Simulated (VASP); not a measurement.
# Nb (Fd-3m) in VASP: notebook

Runs on Nb. Level: PBE. Tasks: single point.

Program: VASP 6.6.1. These are calculated values, not measurements. Logs are shortened: lines on timing, memory, paths and dates and some standing lists are left out, and cuts for length are marked.

## (1) The cell of the first run

It takes space group Fd-3m (No. 227, cubic). Conventional cell: a = 5.793 Å, b = 5.793 Å, c = 5.793 Å, α = 90.00°, β = 90.00°, γ = 90.00°. Within 3.3 Å of Nb (site symmetry -43m) lie 4 Nb at 2.51 Å.

This isn't the form of Nb at room conditions, which is bcc.

## (2) Single point, PBE (24.30 Å³/atom)

Contents of INCAR:

```
PREC = Accurate
ENCUT = 520
EDIFF = 1E-6
ISMEAR = -1
SIGMA = 0.08
LREAL = False
LASPH = True
NELM = 80
ALGO = Normal
ISIF = 2
LWAVE = False
LCHARG = True
GGA = PE
LELF = True
LVHAR = True
NBANDS = 20
```

Contents of KPOINTS:

```
regular mesh
0
Gamma
  11 11 11
```

Contents of POSCAR:

```
Nb
1.0
    0.0000000000      2.8964242119      2.8964242119
    2.8964242119      0.0000000000      2.8964242119
    2.8964242119      2.8964242119      0.0000000000
Nb
2
Direct
    0.0000000000      0.0000000000      0.0000000000
    0.2500000000      0.2500000000      0.2500000000
```

Potentials or basis: VASP PAW PBE potentials, release 64 (Nb_sv).

Run with:

```
> cat potpaw_PBE.64/Nb_sv/POTCAR > POTCAR
> mpirun -np 1 vasp_std > vasp.out
```

OUTCAR:

```text
PREC = Accurate
   ENCUT = 520
   EDIFF = 1E-6
   ISMEAR = -1
   LREAL = False
   LASPH = True
   NELM = 80
   ISIF = 2
   GGA = PE

 ion  position               nearest neighbor table
   1  0.000  0.000  0.000-   2 2.51   2 2.51   2 2.51   2 2.51
   2  0.250  0.250  0.250-   1 2.51   1 2.51   1 2.51   1 2.51

  LATTYP: Found a face centered cubic cell.
 ALAT       =     5.7928484238

  Lattice vectors:

 A1 = (   0.0000000000,   2.8964242119,   2.8964242119)
 A2 = (   2.8964242119,   0.0000000000,   2.8964242119)
 A3 = (   2.8964242119,   2.8964242119,   0.0000000000)

Analysis of symmetry for initial positions (statically):
=====================================================================
 Subroutine PRICEL returns:
 Original cell was already a primitive cell.

 Routine SETGRP: Setting up the symmetry group for a
 face centered cubic supercell.

 Subroutine GETGRP returns: Found 48 space group operations
 (whereof 24 operations were pure point group operations)
 out of a pool of 48 trial point group operations.

The static configuration has the point symmetry T_d .
 The point group associated with its full space group is O_h .

Analysis of symmetry for dynamics (positions and initial velocities):
=====================================================================
 Subroutine PRICEL returns:
 Original cell was already a primitive cell.

 Routine SETGRP: Setting up the symmetry group for a
 face centered cubic supercell.

 Subroutine GETGRP returns: Found 48 space group operations
 (whereof 24 operations were pure point group operations)
 out of a pool of 48 trial point group operations.

The dynamic configuration has the point symmetry T_d .
 The point group associated with its full space group is O_h .

 Subroutine INISYM returns: Found 48 space group operations
 (whereof 24 operations are pure point group operations),
 and found     1 'primitive' translations

----------------------------------------------------------------------------------------

                                     Primitive cell

  volume of cell :      48.5978

  direct lattice vectors                    reciprocal lattice vectors
     0.000000000  2.896424212  2.896424212    -0.172626647  0.172626647  0.172626647
     2.896424212  0.000000000  2.896424212     0.172626647 -0.172626647  0.172626647
[... 72 lines left out ...]
   ions per type =               2
   NGX,Y,Z   is equivalent  to a cutoff of  12.18, 12.18, 12.18 a.u.
   NGXF,Y,Z  is equivalent  to a cutoff of  24.35, 24.35, 24.35 a.u.
 SYSTEM =  unknown system
   PREC   = accura    normal or accurate (medium, high low for compatibility)
   ISTART =      0    job   : 0-new  1-cont  2-samecut
   ICHARG =      2    charge: 1-file 2-atom 10-const
   ISPIN  =      1    spin polarized calculation?
   LNONCOLLINEAR =      F non collinear calculations
   LSORBIT =      F    spin-orbit coupling
   LASPH  =      T    aspherical Exc in radial PAW
   ENCUT  =  520.0 eV  38.22 Ry    6.18 a.u.   7.62  7.62  7.62*2*pi/ulx,y,z
   NELM   =     80;   NELMIN=  2; NELMDL= -5     # of ELM steps
   EDIFF  = 0.1E-05   stopping-criterion for ELM
   LREAL  =      F    real-space projection
   EDIFFG = 0.1E-04   stopping-criterion for IOM
   NSW    =      0    number of steps for IOM
   IBRION =     -1    ionic relax: 0-MD 1-quasi-New 2-CG
   NFREE  =      0    steps in history (QN), initial steepest desc. (CG)
   ISIF   =      2    stress and relaxation
   ISYM   =      2    0-nonsym 1-usesym 2-fastsym
   POTIM  = 0.5000    time-step for ionic-motion
   TEBEG  =    0.0;   TEEND  =   0.0 temperature during run
   PSTRESS=    0.0 pullay stress
   NELECT =      26.0000    total number of electrons
   NUPDOWN=      -1.0000    fix difference up-down
   EMIN   =  10.00;   EMAX   =-10.00  energy-range for DOS
   EFERMI =   0.00;   METHOD = LEGACY
   ISMEAR =    -1;   SIGMA  =   0.08  broadening in eV -4-tet -1-fermi 0-gaus
   EFERMI_NEDOS =   21; number of points for ismear=-14 and -15
   IALGO  =     38    algorithm
   IMIX   =      4    mixing-type and parameters
     AMIX     =   0.40;   BMIX     =  1.00
     AMIX_MAG =   1.60;   BMIX_MAG =  1.00
  volume/ion in A,a.u.               =      24.30       163.98
  Fermi-wavevector in a.u.,A,eV,Ry     =   1.329007  2.511458 24.031404  1.766258
  Thomas-Fermi vector in A             =   2.458201
   LORBIT       =      0    0 simple, 1 ext, 2 COOP (PROOUT), +10 PAW based schemes
   GGA     = PE    functional components
   LHFCALC =     F    Hartree Fock is set to
   AEXX    =    0.0000 exact exchange contribution
   IVDW    =     0    specifies the selected vdW correction
   LEPSILON=     F    determine dielectric tensor
   LRPA    =     F    only Hartree local field effects (RPA)
 non-spin polarized calculation
  energy-cutoff  :      520.00
  volume of cell :       48.60
 maximum number of plane-waves:      1363
   NGX = 15   NGY = 15   NGZ = 15

 number of electron      26.0000004 magnetization

 Free energy of the ion-electron system (eV)
  ---------------------------------------------------
  ext. energy  EPLUGINS =         0.00000000
  ---------------------------------------------------
  free energy    TOTEN  =       -15.34695859 eV

  energy without entropy =      -15.27995927  energy(sigma->0) =      -15.31345893

 E-fermi :   7.3495     XC(G=0): -10.5977

 val. band max:        7.3406983105   @ k =  -0.4545   0.1818   0.0909
 cond. band min:       7.3672033933   @ k =   0.3636   0.2727   0.0909
 fundamental gap:      0.0265050827
 Fermi energy:         7.3495166824

 k-point     1 :       0.0000    0.0000    0.0000
  band No.  band energies     occupation
      1     -47.1936      2.00000
      2     -46.3610      2.00000
      3     -23.6288      2.00000
      4     -23.6288      2.00000
      5     -23.6288      2.00000
      6     -22.3385      2.00000
[... 541 lines left out ...]
     19      13.1410      0.00000
     20      16.6187      0.00000

 [... further k-points ...]
[... 5 lines left out ...]
  --------------------------------------------------------------------------------------
  -------------------------------------------------------------------------------------
  Total        1.3825260      1.3825260      1.3825260     -0.0000000      0.0000000      0.0000000
  in kB       45.5792707     45.5792707     45.5792707     -0.0000000      0.0000000      0.0000000
  external PRESSURE =      45.5792707 kB  Pullay stress =       0.0000000 kB

 VOLUME and BASIS-vectors are now :
 -----------------------------------------------------------------------------
  energy-cutoff  :      520.00
  volume of cell :       48.60
      direct lattice vectors                 reciprocal lattice vectors
     0.000000000  2.896424212  2.896424212    -0.172626647  0.172626647  0.172626647
     2.896424212  0.000000000  2.896424212     0.172626647 -0.172626647  0.172626647
     2.896424212  2.896424212  0.000000000     0.172626647  0.172626647 -0.172626647

 POSITION                                       TOTAL-FORCE (eV/Angst)
 -----------------------------------------------------------------------------------
      0.00000      0.00000      0.00000         0.000000      0.000000      0.000000
      1.44821      1.44821      1.44821        -0.000000     -0.000000     -0.000000
 -----------------------------------------------------------------------------------
    total drift:                                0.000000     -0.000000      0.000000

  FREE ENERGIE OF THE ION-ELECTRON SYSTEM (eV)
  ---------------------------------------------------
  free  energy   TOTEN  =       -15.3469585890 eV

  energy  without entropy=      -15.2799592675  energy(sigma->0) =      -15.31345893
```

stdout:

```text
POSCAR found type information on POSCAR Nb
 POSCAR found :  1 types and       2 ions
 scaLAPACK will be used
 LDA part: xc-table for (Slater+PW92), standard interpolation
 POSCAR, INCAR and KPOINTS ok, starting setup
 FFT: planning ... GRIDC
 FFT: planning ... GRID_SOFT
 FFT: planning ... GRID
 WAVECAR not read
 entering main loop
```

It took 24 s on 1 thread of Intel Xeon 6975P-C (Granite Rapids), shared host; peak memory 0.19 GiB.

Results:

| Quantity | Value |
| --- | --- |
| Free energy | -15.3470 eV |
| Pressure | 4.6 GPa |
| Band gap on the k mesh | zero (bands 13 and 14 overlap by 1.30 eV) |

Levels at points of the mesh, in eV from the Fermi level:
```
           k point  band 10  band 11  band 12  band 13  band 14  band 15  band 16  band 17
(0.00, 0.00, 0.00)    -1.63    -1.63    -0.57    -0.57    -0.57     2.01     2.01     2.01
```

Caveat: the cell stands under pressure.

## (3) Single point, PBE

This run uses another cell than the first one, of 25.84 Å³/atom.

Contents of INCAR:

```
SYSTEM = Nb
ALGO = Normal
EDIFF = 1E-7
ENCUT = 520
GGA = PE
ISIF = 2
ISMEAR = -1
LASPH = .True.
LCHARG = .False.
LREAL = .False.
LWAVE = .False.
NBANDS = 20
NELM = 100
PREC = Accurate
SIGMA = 0.08
```

Contents of KPOINTS:

```
k-points
0
Gamma
  11 11 11
  0 0 0
```

Contents of POSCAR:

```
Nb
1.0
    0.0000000000      2.9562596058      2.9562596058
    2.9562596058      0.0000000000      2.9562596058
    2.9562596058      2.9562596058      0.0000000000
Nb
2
Direct
    0.0000000000      0.0000000000      0.0000000000
    0.2500000000      0.2500000000      0.2500000000
```

Potentials or basis: VASP PAW PBE potentials, release 64 (Nb_sv).

Run with:

```
> cat potpaw_PBE.64/Nb_sv/POTCAR > POTCAR
> mpirun -np 1 vasp_std > vasp.out
```

Wall time 21 s (1 thread of Intel Xeon 6975P-C (Granite Rapids), shared host); peak memory 0.2 GiB.

Results (log left out):

* Free energy: -15.3901 eV
* Pressure: 0.0 GPa
* Band gap on the k mesh: zero (bands 13 and 14 overlap by 1.02 eV)

Levels at points of the mesh, in eV from the Fermi level:
| k point | band 11 | band 12 | band 13 | band 14 | band 15 | band 16 |
| --- | --- | --- | --- | --- | --- | --- |
| (0.00, 0.00, 0.00) | -1.43 | -0.53 | -0.53 | -0.53 | 1.90 | 1.90 |

## (4) Single point, PBE (26.61 Å³/atom)

This run uses another cell than the first one, of 26.61 Å³/atom.

Contents of INCAR:

```
SYSTEM = Nb
PREC     = Accurate       ! precision mode
ENCUT    = 520            ! plane-wave cutoff, eV
EDIFF    = 1E-7           ! SCF threshold, eV
ISMEAR   = -1             ! smearing method
SIGMA    = 0.08           ! smearing width, eV
LREAL    = .False.        ! projectors in reciprocal space
LASPH    = .True.         ! aspherical terms in the spheres
NELM     = 80             ! most SCF steps
ALGO     = Normal         ! electronic algorithm
ISIF     = 2              ! what is computed and relaxed
LWAVE    = .False.        ! write WAVECAR
LCHARG   = .False.        ! write CHGCAR
GGA      = PE             ! functional
NBANDS   = 20             ! bands
```

Contents of KPOINTS:

```
regular mesh
0
Gamma
  11 11 11
  0 0 0
```

Contents of POSCAR:

```
Nb
1.0
    0.0000000000      2.9855314065      2.9855314065
    2.9855314065      0.0000000000      2.9855314065
    2.9855314065      2.9855314065      0.0000000000
Nb
2
Direct
    0.0000000000      0.0000000000      0.0000000000
    0.2500000000      0.2500000000      0.2500000000
```

Run with:

```
> cat potpaw_PBE.64/Nb_sv/POTCAR > POTCAR
> mpirun -np 1 vasp_std > vasp.out
```

Wall time 21 s (1 thread of Intel Xeon 6975P-C (Granite Rapids), shared host); peak memory 0.19 GiB.

It converged, with:

```yaml
Free_energy: -15.3815 eV
Pressure: -1.9 GPa
Band_gap_on_the_k_mesh: zero (bands 13 and 14 overlap by 0.95 eV)
```

Levels at points of the mesh, in eV from the Fermi level:
```csv
k point,band 11,band 12,band 13,band 14,band 15,band 16
"(0.00, 0.00, 0.00)",-1.34,-0.51,-0.51,-0.51,1.86,1.86
```

## (5) Single point, PBE (27.39 Å³/atom)

This run uses another cell than the first one, of 27.39 Å³/atom.

Contents of INCAR:

```
PREC = Accurate ; ENCUT = 520
EDIFF = 1E-7 ; ISMEAR = -1
SIGMA = 0.08 ; LREAL = F
LASPH = T ; NELM = 80
ALGO = Normal ; ISIF = 2
LWAVE = F ; LCHARG = T
GGA = PE ; LELF = T
LVHAR = T ; NBANDS = 20
```

Contents of KPOINTS:

```
regular mesh
0
Gamma
  11 11 11
```

Contents of POSCAR:

```
Nb
1.0
    0.0000000000      3.0142402004      3.0142402004
    3.0142402004      0.0000000000      3.0142402004
    3.0142402004      3.0142402004      0.0000000000
Nb
2
Direct
    0.0000000000      0.0000000000      0.0000000000
    0.2500000000      0.2500000000      0.2500000000
```

Run with:

```
> cat potpaw_PBE.64/Nb_sv/POTCAR > POTCAR
> mpirun -np 1 vasp_std > vasp.out
```

It took 26 s on 1 thread of Intel Xeon 6975P-C (Granite Rapids), shared host; peak memory 0.2 GiB.

Results (log left out):

```yaml
Free_energy: -15.3563 eV
Pressure: -3.5 GPa
Band_gap_on_the_k_mesh: zero (bands 13 and 14 overlap by 0.88 eV)
```

Levels at points of the mesh, in eV from the Fermi level:
| k point | band 11 | band 12 | band 13 | band 14 | band 15 | band 16 |
| --- | --- | --- | --- | --- | --- | --- |
| (0.00, 0.00, 0.00) | -1.25 | -0.49 | -0.49 | -0.49 | 1.81 | 1.81 |

Caveat: the cell stands under tension.

## (6) Overview

```csv
cell,gap on the mesh (eV),pressure (GPa)
"a = 4.096 Å, angles 60.0°, 2 atoms",none,4.6
"a = 4.181 Å, angles 60.0°, 2 atoms",none,0.0
"a = 4.222 Å, angles 60.0°, 2 atoms",none,-1.9
"a = 4.263 Å, angles 60.0°, 2 atoms",none,-3.5
```

Alike in all rows: task single point; level PBE; potentials or basis VASP PAW PBE potentials, release 64 (Nb_sv); no spin polarisation; k mesh 11 × 11 × 11; cutoff (eV) 520; smearing fermi-dirac 0.08 eV.

Caveats: the cell stands under pressure (at least some runs); the cell stands under tension (at least some runs).

Absolute energies hang on the potentials; compare differences alone.

The gap in the log of VASP goes by the Fermi energy; the results here count the filled bands.